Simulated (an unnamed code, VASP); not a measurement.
Two plane-wave programs on Y

```
CELL_PARAMETERS angstrom
0.00000 3.54541 3.54541
3.54541 0.00000 3.54541
3.54541 3.54541 0.00000
ATOMIC_POSITIONS crystal
Y 0.12500 0.12500 0.12500
Y 0.87500 0.87500 0.87500
```

Alike in both runs: task relaxation of cell and atoms; functional PBE; k mesh 8 × 8 × 8; occupations fermi-dirac, width 0.05 eV; collinear spin.

```csv
,VASP,unnamed code
version,VASP 6.6.1,unnamed code
potentials or method,"VASP PAW PBE potentials, release 64 (Y_sv)","plane waves (420 eV) with PAW, scalar-relativistic"
plane-wave cutoff (eV),600,420
valence electrons in the cell,22,22
```

```tsv
	VASP	unnamed code	unnamed code less VASP
net moment per atom (μB)	0.00	0.00	0.000
relaxed volume (Å³/atom)	43.72	43.80	+0.079
relaxed length of the cell vector where the two differ most in proportion (Å)	4.982	4.985	+0.0030
```

The unnamed code's warnings: seeded moment not kept.
